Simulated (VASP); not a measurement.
# GaCo (P4/mmm) in VASP: further runs, part 2 of 2

VASP 6.6.1. Earlier steps stand in the parts before.

## (3) Single point, PBEsol

The input, INCAR:

```
ALGO = Normal
EDIFF = 1E-6
ENCUT = 520
GGA = PS
ISIF = 2
ISMEAR = 0
LASPH = True
LCHARG = True
LELF = True
LREAL = False
LVHAR = True
LWAVE = False
NBANDS = 18
NELM = 80
PREC = Accurate
SIGMA = 0.1
```

The input, KPOINTS:

```
k-points
0
Gamma
  12 12 12
```

The input, POSCAR:

```
GaCo
1.0
    2.8621655518      0.0000000000      0.0000000000
    0.0000000000      2.8621655518      0.0000000000
    0.0000000000      0.0000000000      2.8133480620
Ga Co
1 1
Direct
    0.0000000000      0.0000000000      0.0000000000
    0.5000000000      0.5000000000      0.5000000000
```

Potentials or basis: VASP PAW PBE potentials, release 64 (Ga_d, Co).

The run is started by

```console
> cat potpaw_PBE.64/Ga_d/POTCAR potpaw_PBE.64/Co/POTCAR > POTCAR
> mpirun -np 1 vasp_std > vasp.out
```

OUTCAR:

```text
EDIFF = 1E-6
   ENCUT = 520
   GGA = PS
   ISIF = 2
   ISMEAR = 0
   LASPH = True
   LREAL = False
   NELM = 80
   PREC = Accurate

 ion  position               nearest neighbor table
   1  0.000  0.000  0.000-   2 2.46   2 2.46   2 2.46   2 2.46   2 2.46   2 2.46   2 2.46   2 2.46

   2  0.500  0.500  0.500-   1 2.46   1 2.46   1 2.46   1 2.46   1 2.46   1 2.46   1 2.46   1 2.46

  LATTYP: Found a simple tetragonal cell.
 ALAT       =     2.8621655518
 C/A-ratio  =     0.9829438623

  Lattice vectors:

 A1 = (   2.8621655518,   0.0000000000,   0.0000000000)
 A2 = (   0.0000000000,   2.8621655518,   0.0000000000)
 A3 = (   0.0000000000,   0.0000000000,   2.8133480620)

Analysis of symmetry for initial positions (statically):
=====================================================================
 Subroutine PRICEL returns:
 Original cell was already a primitive cell.

 Routine SETGRP: Setting up the symmetry group for a
 simple tetragonal supercell.

 Subroutine GETGRP returns: Found 16 space group operations
 (whereof 16 operations were pure point group operations)
 out of a pool of 16 trial point group operations.

The static configuration has the point symmetry D_4h.

Analysis of symmetry for dynamics (positions and initial velocities):
=====================================================================
 Subroutine PRICEL returns:
 Original cell was already a primitive cell.

 Routine SETGRP: Setting up the symmetry group for a
 simple tetragonal supercell.

 Subroutine GETGRP returns: Found 16 space group operations
 (whereof 16 operations were pure point group operations)
 out of a pool of 16 trial point group operations.

The dynamic configuration has the point symmetry D_4h.

 Subroutine INISYM returns: Found 16 space group operations
 (whereof 16 operations are pure point group operations),
 and found     1 'primitive' translations

----------------------------------------------------------------------------------------

                                     Primitive cell

  volume of cell :      23.0469

  direct lattice vectors                    reciprocal lattice vectors
     2.862165552  0.000000000  0.000000000     0.349385800  0.000000000  0.000000000
     0.000000000  2.862165552  0.000000000     0.000000000  0.349385800  0.000000000
     0.000000000  0.000000000  2.813348062     0.000000000  0.000000000  0.355448376

  length of vectors
     2.862165552  2.862165552  2.813348062     0.349385800  0.349385800  0.355448376

  position of ions in fractional coordinates (direct lattice)
     0.000000000  0.000000000  0.000000000
     0.500000000  0.500000000  0.500000000

  ion indices of the primitive-cell ions
   primitive index   ion index
                 1           1
                 2           2

----------------------------------------------------------------------------------------

 KPOINTS: k-points

Automatic generation of k-mesh.
 Grid dimensions read from file:
 generate k-points for:   12   12   12

 Generating k-lattice:

  Cartesian coordinates                     Fractional coordinates (reciprocal lattice)
     0.029115483  0.000000000  0.000000000     0.083333333  0.000000000  0.000000000
     0.000000000  0.029115483  0.000000000     0.000000000  0.083333333  0.000000000
     0.000000000  0.000000000  0.029620698     0.000000000  0.000000000  0.083333333

  Length of vectors
     0.029115483  0.029115483  0.029620698

  Shift w.r.t. Gamma in fractional coordinates (k-lattice)
     0.000000000  0.000000000  0.000000000

 Subroutine IBZKPT returns following result:
 ===========================================

 Found    196 irreducible k-points:

 Following reciprocal coordinates:
            Coordinates               Weight
  0.000000  0.000000  0.000000      1.000000
  0.083333  0.000000  0.000000      4.000000
  0.166667  0.000000  0.000000      4.000000
  0.250000  0.000000  0.000000      4.000000
  0.333333  0.000000  0.000000      4.000000
  0.416667  0.000000  0.000000      4.000000
[... 16 lines left out ...]
  0.333333  0.333333  0.000000      4.000000
  0.416667  0.333333  0.000000      8.000000
 [... further k-points ...]
   k-points           NKPTS =    196   k-points in BZ     NKDIM =    196   number of bands    NBANDS=     18
   number of dos      NEDOS =    301   number of ions     NIONS =      2
   total plane-waves  NPLWV =  13824
   dimension x,y,z NGX =    24 NGY =   24 NGZ =   24
   dimension x,y,z NGXF=    48 NGYF=   48 NGZF=   48
   ions per type =               1   1
   NGX,Y,Z   is equivalent  to a cutoff of  13.94, 13.94, 14.18 a.u.
   NGXF,Y,Z  is equivalent  to a cutoff of  27.88, 27.88, 28.36 a.u.
 SYSTEM =  unknown system
   PREC   = accura    normal or accurate (medium, high low for compatibility)
   ISTART =      0    job   : 0-new  1-cont  2-samecut
   ICHARG =      2    charge: 1-file 2-atom 10-const
   ISPIN  =      1    spin polarized calculation?
   LNONCOLLINEAR =      F non collinear calculations
   LSORBIT =      F    spin-orbit coupling
   LASPH  =      T    aspherical Exc in radial PAW
   ENCUT  =  520.0 eV  38.22 Ry    6.18 a.u.   5.32  5.32  5.23*2*pi/ulx,y,z
   NELM   =     80;   NELMIN=  2; NELMDL= -5     # of ELM steps
   EDIFF  = 0.1E-05   stopping-criterion for ELM
   LREAL  =      F    real-space projection
   EDIFFG = 0.1E-04   stopping-criterion for IOM
   NSW    =      0    number of steps for IOM
   IBRION =     -1    ionic relax: 0-MD 1-quasi-New 2-CG
   NFREE  =      0    steps in history (QN), initial steepest desc. (CG)
   ISIF   =      2    stress and relaxation
   ISYM   =      2    0-nonsym 1-usesym 2-fastsym
   POTIM  = 0.5000    time-step for ionic-motion
   TEBEG  =    0.0;   TEEND  =   0.0 temperature during run
   PSTRESS=    0.0 pullay stress
   NELECT =      22.0000    total number of electrons
   NUPDOWN=      -1.0000    fix difference up-down
   EMIN   =  10.00;   EMAX   =-10.00  energy-range for DOS
   EFERMI =   0.00;   METHOD = LEGACY
   ISMEAR =     0;   SIGMA  =   0.10  broadening in eV -4-tet -1-fermi 0-gaus
   EFERMI_NEDOS =   21; number of points for ismear=-14 and -15
   IALGO  =     38    algorithm
   IMIX   =      4    mixing-type and parameters
     AMIX     =   0.40;   BMIX     =  1.00
     AMIX_MAG =   1.60;   BMIX_MAG =  1.00
  volume/ion in A,a.u.               =      11.52        77.76
  Fermi-wavevector in a.u.,A,eV,Ry     =   1.611925  3.046096 35.352032  2.598301
  Thomas-Fermi vector in A             =   2.707237
   LORBIT       =      0    0 simple, 1 ext, 2 COOP (PROOUT), +10 PAW based schemes
   GGA     = PS    functional components
   LHFCALC =     F    Hartree Fock is set to
   AEXX    =    0.0000 exact exchange contribution
   IVDW    =     0    specifies the selected vdW correction
   LEPSILON=     F    determine dielectric tensor
   LRPA    =     F    only Hartree local field effects (RPA)
 non-spin polarized calculation
 Gauss-broadening in eV      SIGMA  =   0.10
  energy-cutoff  :      520.00
  volume of cell :       23.05
 maximum number of plane-waves:       634
 NGX is ok and might be reduce to    24
   NGX = 11   NGY = 11   NGZ = 11

 number of electron      22.0000002 magnetization

 Free energy of the ion-electron system (eV)
  ---------------------------------------------------
  ext. energy  EPLUGINS =         0.00000000
  ---------------------------------------------------
  free energy    TOTEN  =       -11.77624408 eV

  energy without entropy =      -11.77003651  energy(sigma->0) =      -11.77314030

 E-fermi :  10.0757     XC(G=0): -13.5481

 val. band max:       10.0718369782   @ k =   0.5000   0.4167   0.1667
 cond. band min:      10.0778533384   @ k =   0.5000   0.2500   0.0000
 fundamental gap:      0.0060163601
 Fermi energy:        10.0756858970

 k-point     1 :       0.0000    0.0000    0.0000
  band No.  band energies     occupation
      1      -5.1013      2.00000
      2      -5.0797      2.00000
      3      -4.7120      2.00000
      4      -4.7031      2.00000
      5      -4.7031      2.00000
      6      -2.3093      2.00000
[... 10 lines left out ...]
     17      23.2123      0.00000
     18      33.0613      0.00000
[... 463 lines left out ...]
 k-point    24 :       0.4167    0.3333    0.0000
  band No.  band energies     occupation
      1      -4.9968      2.00000
      2      -4.9666      2.00000
      3      -4.8092      2.00000
      4      -4.7854      2.00000
      5      -4.6357      2.00000
      6       2.5366      2.00000
[... 10 lines left out ...]
     17      26.4082      0.00000
     18      26.5531      0.00000

 [... further k-points ...]

------------------------ aborting loop because EDIFF is reached ----------------------------------------

  FORCE on cell =-STRESS in cart. coord.  units (eV):
  Direction    XX          YY          ZZ          XY          YZ          ZX
  --------------------------------------------------------------------------------------
  -------------------------------------------------------------------------------------
  Total       -0.2249123     -0.2249123      0.0069656      0.0000000      0.0000000      0.0000000
  in kB      -15.6354663    -15.6354663      0.4842364      0.0000000      0.0000000      0.0000000
  external PRESSURE =     -10.2622321 kB  Pullay stress =       0.0000000 kB

 VOLUME and BASIS-vectors are now :
 -----------------------------------------------------------------------------
  energy-cutoff  :      520.00
  volume of cell :       23.05
      direct lattice vectors                 reciprocal lattice vectors
     2.862165552  0.000000000  0.000000000     0.349385800  0.000000000  0.000000000
     0.000000000  2.862165552  0.000000000     0.000000000  0.349385800  0.000000000
     0.000000000  0.000000000  2.813348062     0.000000000  0.000000000  0.355448376

 POSITION                                       TOTAL-FORCE (eV/Angst)
 -----------------------------------------------------------------------------------
      0.00000      0.00000      0.00000         0.000000      0.000000      0.000000
      1.43108      1.43108      1.40667         0.000000      0.000000      0.000000
 -----------------------------------------------------------------------------------
    total drift:                                0.000000      0.000000     -0.000000

  FREE ENERGIE OF THE ION-ELECTRON SYSTEM (eV)
  ---------------------------------------------------
  free  energy   TOTEN  =       -11.7762440776 eV

  energy  without entropy=      -11.7700365144  energy(sigma->0) =      -11.77314030
```

stdout:

```text
POSCAR found type information on POSCAR GaCo
 POSCAR found :  2 types and       2 ions
 scaLAPACK will be used
 -----------------------------------------------------------------------------
|                                                                             |
|                                                                             |
|     You enforced a specific xc type in the INCAR file but a different       |
|     I HOPE YOU KNOW WHAT YOU ARE DOING!                                     |
|                                                                             |
 -----------------------------------------------------------------------------

 LDA part: xc-table for (Slater+PW92), standard interpolation
 POSCAR, INCAR and KPOINTS ok, starting setup
 FFT: planning ... GRIDC
 FFT: planning ... GRID_SOFT
 FFT: planning ... GRID
 WAVECAR not read
 entering main loop
```

It took 2 min on 1 thread of AMD EPYC, shared host; peak memory 0.17 GiB.

Results:

| Quantity | Value |
| --- | --- |
| Free energy | -11.7762 eV |
| Pressure | -1.0 GPa |
| Band gap on the k mesh | zero (bands 11 and 12 overlap by 1.88 eV) |

Caveat: the PAW data sets were made with another functional, which shifts forces and pressure a little; the run has no spin polarisation. Spin polarisation is off, so any magnetic state and its effect on volume and gap are missing.
